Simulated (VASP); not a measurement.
# GaSb (I-4m2) in VASP: notebook

GaSb is run at these levels: PBE; tasks: single point.

Everything below comes from runs of VASP 6.6.1. Logs are shortened: lines on timing, memory, paths and dates and some standing lists are left out, and cuts for length are marked.

### Step 1. The cell of the first run

Symmetry: I-4m2, No. 119, tetragonal system. Conventional cell: a = 4.350 Å, b = 4.350 Å, c = 5.833 Å, α = 90.00°, β = 90.00°, γ = 90.00°. Ga (site symmetry -4m2) has 4 Sb at 2.62 Å within 3.5 Å. Within 3.5 Å of Sb (site symmetry -4m2) lie 4 Ga at 2.62 Å.

### Step 2. Single point, PBE (27.60 Å³/atom)

INCAR reads:

```
SYSTEM = GaSb
  PREC = Accurate
  ENCUT = 520
  EDIFF = 1E-6
  ISMEAR = 0
  SIGMA = 0.15
  LREAL = .FALSE.
  LASPH = .TRUE.
  NELM = 80
  ALGO = Normal
  ISIF = 2
  LWAVE = .FALSE.
  LCHARG = .FALSE.
  GGA = PE
  NBANDS = 16
```

KPOINTS reads:

```
Automatic mesh
0
G
  14 14 14
  0 0 0
```

POSCAR reads:

```
GaSb
1.0
    0.0000000000      2.9162948326      3.0762603720
    3.0762603720      0.0000000000      3.0762603720
    3.0762603720      2.9162948326      0.0000000000
Ga Sb
1 1
Direct
    0.0000000000      0.0000000000      0.0000000000
    0.7500000000      0.7500000000      0.7500000000
```

Potentials or basis: VASP PAW PBE potentials, release 64 (Ga_d, Sb).

Started as:

```console
cat potpaw_PBE.64/Ga_d/POTCAR potpaw_PBE.64/Sb/POTCAR > POTCAR
mpirun -np 1 vasp_std > vasp.out
```

OUTCAR:

```text
SYSTEM = GaSb
   PREC = Accurate
   ENCUT = 520
   EDIFF = 1E-6
   ISMEAR = 0
   LREAL = .FALSE.
   LASPH = .TRUE.
   NELM = 80
   ISIF = 2
   GGA = PE

 ion  position               nearest neighbor table
   1  0.000  0.000  0.000-   2 2.62   2 2.62   2 2.62   2 2.62
   2  0.750  0.750  0.750-   1 2.62   1 2.62   1 2.62   1 2.62

  LATTYP: Found a body centered tetragonal cell.
 ALAT       =     4.3504891395
 C/A-ratio  =     1.3406744571

  Lattice vectors:

 A1 = (   0.0000000000,  -2.9162948326,   3.0762603720)
 A2 = (   0.0000000000,  -2.9162948326,  -3.0762603720)
 A3 = (   3.0762603720,   2.9162948326,   0.0000000000)

Analysis of symmetry for initial positions (statically):
=====================================================================
 Subroutine PRICEL returns:
 Original cell was already a primitive cell.

 Routine SETGRP: Setting up the symmetry group for a
 body centered tetragonal supercell.

 Subroutine GETGRP returns: Found  8 space group operations
 (whereof  8 operations were pure point group operations)
 out of a pool of 16 trial point group operations.

The static configuration has the point symmetry D_2d.

Analysis of symmetry for dynamics (positions and initial velocities):
=====================================================================
 Subroutine PRICEL returns:
 Original cell was already a primitive cell.

 Routine SETGRP: Setting up the symmetry group for a
 body centered tetragonal supercell.

 Subroutine GETGRP returns: Found  8 space group operations
 (whereof  8 operations were pure point group operations)
 out of a pool of 16 trial point group operations.

The dynamic configuration has the point symmetry D_2d.

 Subroutine INISYM returns: Found  8 space group operations
 (whereof  8 operations are pure point group operations),
 and found     1 'primitive' translations

----------------------------------------------------------------------------------------

                                     Primitive cell

  volume of cell :      55.1960

  direct lattice vectors                    reciprocal lattice vectors
     0.000000000  2.916294833  3.076260372    -0.162535007  0.171450429  0.162535007
     3.076260372  0.000000000  3.076260372     0.162535007 -0.171450429  0.162535007
     3.076260372  2.916294833  0.000000000     0.162535007  0.171450429 -0.162535007

  length of vectors
     4.238885871  4.350489139  4.238885871     0.286758620  0.286758620  0.286758620

[... 74 lines left out ...]
   ISPIN  =      1    spin polarized calculation?
   LNONCOLLINEAR =      F non collinear calculations
   LSORBIT =      F    spin-orbit coupling
   LASPH  =      T    aspherical Exc in radial PAW
   ENCUT  =  520.0 eV  38.22 Ry    6.18 a.u.   7.88  8.09  7.88*2*pi/ulx,y,z
   NELM   =     80;   NELMIN=  2; NELMDL= -5     # of ELM steps
   EDIFF  = 0.1E-05   stopping-criterion for ELM
   LREAL  =      F    real-space projection
   EDIFFG = 0.1E-04   stopping-criterion for IOM
   NSW    =      0    number of steps for IOM
   IBRION =     -1    ionic relax: 0-MD 1-quasi-New 2-CG
   NFREE  =      0    steps in history (QN), initial steepest desc. (CG)
   ISIF   =      2    stress and relaxation
   ISYM   =      2    0-nonsym 1-usesym 2-fastsym
   POTIM  = 0.5000    time-step for ionic-motion
   TEBEG  =    0.0;   TEEND  =   0.0 temperature during run
   PSTRESS=    0.0 pullay stress
   NELECT =      18.0000    total number of electrons
   NUPDOWN=      -1.0000    fix difference up-down
   EMIN   =  10.00;   EMAX   =-10.00  energy-range for DOS
   EFERMI =   0.00;   METHOD = LEGACY
   ISMEAR =     0;   SIGMA  =   0.15  broadening in eV -4-tet -1-fermi 0-gaus
   EFERMI_NEDOS =   21; number of points for ismear=-14 and -15
   IALGO  =     38    algorithm
   IMIX   =      4    mixing-type and parameters
     AMIX     =   0.40;   BMIX     =  1.00
     AMIX_MAG =   1.60;   BMIX_MAG =  1.00
  volume/ion in A,a.u.               =      27.60       186.24
  Fermi-wavevector in a.u.,A,eV,Ry     =   1.126842  2.129423 17.276317  1.269774
  Thomas-Fermi vector in A             =   2.263526
   LORBIT       =      0    0 simple, 1 ext, 2 COOP (PROOUT), +10 PAW based schemes
   GGA     = PE    functional components
   LHFCALC =     F    Hartree Fock is set to
   AEXX    =    0.0000 exact exchange contribution
   IVDW    =     0    specifies the selected vdW correction
   LEPSILON=     F    determine dielectric tensor
   LRPA    =     F    only Hartree local field effects (RPA)
 non-spin polarized calculation
 Gauss-broadening in eV      SIGMA  =   0.15
  energy-cutoff  :      520.00
  volume of cell :       55.20
 maximum number of plane-waves:      1522
   NGX = 15   NGY = 17   NGZ = 15

 number of electron      17.9999996 magnetization

 Free energy of the ion-electron system (eV)
  ---------------------------------------------------
  ext. energy  EPLUGINS =         0.00000000
  ---------------------------------------------------
  free energy    TOTEN  =        -7.29566540 eV

  energy without entropy =       -7.29553164  energy(sigma->0) =       -7.29559852

 E-fermi :   5.4858     XC(G=0):  -9.2539

 val. band max:        5.4454831341   @ k =   0.0000   0.0000   0.0000
 cond. band min:       5.5309011957   @ k =   0.0000   0.0000   0.0000
 fundamental gap:      0.0854180616
 Fermi energy:         5.4858460614

 k-point     1 :       0.0000    0.0000    0.0000
  band No.  band energies     occupation
      1      -9.8612      2.00000
      2      -9.8612      2.00000
      3      -9.8542      2.00000
      4      -9.8070      2.00000
      5      -9.8007      2.00000
      6      -6.4811      2.00000
[... 433 lines left out ...]
      3      -9.8456      2.00000
      4      -9.8079      2.00000
      5      -9.8017      2.00000
      6      -5.7192      2.00000
[... 8 lines left out ...]
     15      13.6209      0.00000
     16      14.1934      0.00000

 [... further k-points ...]
[... 5 lines left out ...]
  --------------------------------------------------------------------------------------
  -------------------------------------------------------------------------------------
  Total        1.3440306      2.0443578      1.3440306      0.0000000     -0.0000000      0.0000000
  in kB       39.0132509     59.3416863     39.0132509      0.0000000     -0.0000000      0.0000000
  external PRESSURE =      45.7893960 kB  Pullay stress =       0.0000000 kB

 VOLUME and BASIS-vectors are now :
 -----------------------------------------------------------------------------
  energy-cutoff  :      520.00
  volume of cell :       55.20
      direct lattice vectors                 reciprocal lattice vectors
     0.000000000  2.916294833  3.076260372    -0.162535007  0.171450429  0.162535007
     3.076260372  0.000000000  3.076260372     0.162535007 -0.171450429  0.162535007
     3.076260372  2.916294833  0.000000000     0.162535007  0.171450429 -0.162535007

 POSITION                                       TOTAL-FORCE (eV/Angst)
 -----------------------------------------------------------------------------------
      0.00000      0.00000      0.00000         0.000000      0.000000      0.000000
      4.61439      4.37444      4.61439        -0.000000     -0.000000     -0.000000
 -----------------------------------------------------------------------------------
    total drift:                               -0.000002     -0.000001     -0.000002

  FREE ENERGIE OF THE ION-ELECTRON SYSTEM (eV)
  ---------------------------------------------------
  free  energy   TOTEN  =        -7.2956654015 eV

  energy  without entropy=       -7.2955316441  energy(sigma->0) =       -7.29559852
```

OSZICAR:

```text
N       E                     dE             d eps       ncg     rms          rms(c)
DAV:   1     0.836276889814E+02    0.83628E+02   -0.86248E+03  7936   0.141E+03
DAV:   2    -0.814833941638E+00   -0.84443E+02   -0.81047E+02  9296   0.302E+02
DAV:   3    -0.723832560797E+01   -0.64235E+01   -0.64066E+01  9296   0.653E+01
DAV:   4    -0.735329368740E+01   -0.11497E+00   -0.11495E+00  9880   0.984E+00
DAV:   5    -0.735587231160E+01   -0.25786E-02   -0.25786E-02 10080   0.129E+00    0.332E+00
DAV:   6    -0.730914130493E+01    0.46731E-01   -0.62672E-02 11576   0.398E+00    0.200E+00
DAV:   7    -0.729423619538E+01    0.14905E-01   -0.40962E-02  9168   0.165E+00    0.347E-01
DAV:   8    -0.729516667494E+01   -0.93048E-03   -0.43822E-03 10360   0.766E-01    0.937E-02
DAV:   9    -0.729563250104E+01   -0.46583E-03   -0.70209E-04  9392   0.198E-01    0.367E-02
DAV:  10    -0.729564124940E+01   -0.87484E-05   -0.27264E-05 10352   0.356E-02    0.115E-02
DAV:  11    -0.729566505270E+01   -0.23803E-04   -0.33328E-05  9192   0.367E-02    0.636E-03
DAV:  12    -0.729566540151E+01   -0.34880E-06   -0.10574E-06  9720   0.892E-03
   1 F= -.72956654E+01 E0= -.72955985E+01  d E =-.133757E-03
```

It took 50 s on 1 thread of Intel Xeon 6975P-C (Granite Rapids), shared host; peak memory 0.35 GiB.

What came out:

| Quantity | Value |
| --- | --- |
| Free energy | -7.2957 eV |
| Pressure | 4.6 GPa |
| Band gap on the k mesh | 0.09 eV |

Stress tensor (GPa, compression positive):
```
3.90 0.00 0.00
0.00 5.93 0.00
0.00 0.00 3.90
```

Levels at points of the mesh, in eV from the valence-band top:
```tsv
k point	band 6	band 7	band 8	band 9	band 10	band 11	band 12	band 13
(0.00, 0.00, 0.00)	-11.93	-0.30	-0.30	0.00	0.09	2.48	2.64	2.64
(0.50, 0.00, 0.00)	-10.21	-6.74	-1.61	-1.21	0.25	3.40	3.75	6.27
(0.50, 0.50, 0.00)	-9.39	-7.26	-2.80	-2.75	0.81	1.11	8.55	8.58
(0.50, 0.00, 0.50)	-9.19	-7.00	-3.11	-3.11	0.40	0.77	8.74	8.74
```

Caveat: the cell stands under pressure; semilocal functionals underestimate gaps, and a narrow one can read as zero; spin-orbit coupling is left out, which moves the levels of the heavy elements. A k mesh can miss the band edges.

### Step 3. Single point, PBE (28.80 Å³/atom)

This run uses another cell than the first one, of 28.80 Å³/atom.

INCAR reads:

```
ALGO = Normal
EDIFF = 1E-6
ENCUT = 520
GGA = PE
ISIF = 2
ISMEAR = 0
LASPH = T
LCHARG = F
LREAL = F
LWAVE = F
NBANDS = 16
NELM = 60
PREC = Accurate
SIGMA = 0.15
```

KPOINTS reads:

```
k-points
0
Gamma
  14 14 14
```

POSCAR reads:

```
GaSb
1.0
    0.0000000000      2.9057299056      3.1481364090
    3.1481364090      0.0000000000      3.1481364090
    3.1481364090      2.9057299056      0.0000000000
Ga Sb
1 1
Direct
    0.0000000000      0.0000000000      0.0000000000
    0.7500000000      0.7500000000      0.7500000000
```

Potentials or basis: VASP PAW PBE potentials, release 64 (Ga_d, Sb).

Started as:

```console
cat potpaw_PBE.64/Ga_d/POTCAR potpaw_PBE.64/Sb/POTCAR > POTCAR
mpirun -np 1 vasp_std > vasp.out
```

Run time: 61 s. Hardware: 1 thread of Intel Xeon 6975P-C (Granite Rapids), shared host; peak memory 0.36 GiB.

Results (log left out):

| Item | Value |
| --- | --- |
| Free energy | -7.3290 eV |
| Pressure | 2.0 GPa |
| Band gap on the k mesh | 0.22 eV (least direct gap 0.32 eV) |

Stress tensor (GPa, compression positive):
```
1.05 0.00 0.00
0.00 3.91 0.00
0.00 0.00 1.05
```

Levels at points of the mesh, in eV from the valence-band top:
```csv
k point,band 5,band 6,band 7,band 8,band 9,band 10,band 11,band 12,band 13,band 14
"(0.00, 0.00, 0.00)",-15.02,-11.48,-0.19,-0.19,-0.10,0.22,2.61,2.84,2.84,5.76
"(0.50, 0.00, 0.00)",-15.02,-9.87,-6.38,-1.47,-0.91,0.26,3.49,4.00,6.48,8.93
"(0.50, 0.50, 0.00)",-15.02,-9.14,-6.94,-2.46,-2.39,1.07,1.38,8.25,8.31,9.56
"(0.50, 0.00, 0.50)",-15.01,-8.87,-6.58,-2.90,-2.90,0.47,0.91,8.61,8.61,10.05
```

Caveat: semilocal functionals underestimate gaps, and a narrow one can read as zero; spin-orbit coupling is left out, which moves the levels of the heavy elements. A k mesh can miss the band edges.
